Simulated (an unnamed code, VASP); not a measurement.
Given: the input of a run of VASP 6.6.1 on CaF2.

INCAR

```
SYSTEM = CaF2
ALGO = Normal ; EDIFF = 1E-6
ENCUT = 600 ; GGA_COMPAT = .FALSE.
ISIF = 2 ; ISMEAR = -1
LASPH = .TRUE. ; LCHARG = .FALSE.
LREAL = .FALSE. ; LWAVE = .FALSE.
NBANDS = 19 ; NELM = 120
PREC = Accurate ; SIGMA = 0.05
```

File KPOINTS:

```
k-points
0
G
  8 8 8
  0 0 0
```

The input POSCAR:

```
CaF2
1.0
    0.0000000000      2.7669383318      2.7669383318
    2.7669383318      0.0000000000      2.7669383318
    2.7669383318      2.7669383318      0.0000000000
Ca F
1 2
Direct
    0.0000000000      0.0000000000      0.0000000000
    0.7500000000      0.7500000000      0.7500000000
    0.2500000000      0.2500000000      0.2500000000
```

Potentials or basis: VASP PAW LDA potentials, release 64 (Ca_sv, F).

Launch:

```bash
$ cat potpaw_LDA.64/Ca_sv/POTCAR potpaw_LDA.64/F/POTCAR > POTCAR
$ mpirun -np 1 vasp_std > vasp.out
```

Problem. Set up the same calculation for the unnamed code. Potentials there: all-electron LAPW, scalar-relativistic.

Solution. As run (the cutoff follows the program's own potentials):

The input input.yaml:

```yaml
crystal:
  lattice:
    - [0.0, 2.7669383318, 2.7669383318]
    - [2.7669383318, 0.0, 2.7669383318]
    - [2.7669383318, 2.7669383318, 0.0]
  atoms:
    - { symbol: Ca, position: [0.0, 0.0, 0.0] }
    - { symbol: F, position: [0.75, 0.75, 0.75] }
    - { symbol: F, position: [0.25, 0.25, 0.25] }
kpoints:
  mp_grid: { grid: [8, 8, 8] }
scf:
  occupations: { method: fermi_dirac, width: 0.05 }
hamiltonian:
  xc: lda
  pseudopotentials: { kind: all_electron, lapw: { basis_error: 0.002 } }
output:
  forces: true
  stress: true
  eigenvalues: true
```

Potentials or basis: all-electron LAPW, scalar-relativistic.

The run is started by

```bash
$ dft run input.yaml --threads 2 --pin off --max-ram 6144MiB --backend cpu --events-out ev --progress --plain --runs-dir out
```

Both were run:

|  | VASP | unnamed code | unnamed code less VASP |
| --- | --- | --- | --- |
| gap on the k mesh at the Fermi level (eV) | 6.68 | 6.69 | +0.006 |
| least direct gap on the mesh (eV) | 6.94 | 6.94 | +0.005 |
| pressure (GPa) | -8.7 | -9.0 | -0.20 |

LDA's correlation is that of Perdew and Zunger in VASP and of Perdew and Wang (1992) in the unnamed code. The unnamed code ran all-electron here, and VASP with PAW potentials.

How long it took:

|  | VASP | unnamed code |
| --- | --- | --- |
| wall time | not given | 5.6 s |
| run on | 1 core | 2 threads |
| processor | Intel Xeon 8259CL | AMD EPYC 7R43 (Zen 3) |
| launch command | `mpirun -np 1 vasp_std > vasp.out` | `dft run input.yaml --threads 2 --pin off --max-ram 6144MiB --backend cpu --events-out ev --progress --plain --runs-dir out` |

Each time is that of a single run on a host shared with other jobs, which can slow it. A run may also have computed things that aren't shown. The unnamed code was a development build. These times show the scale of the cost.
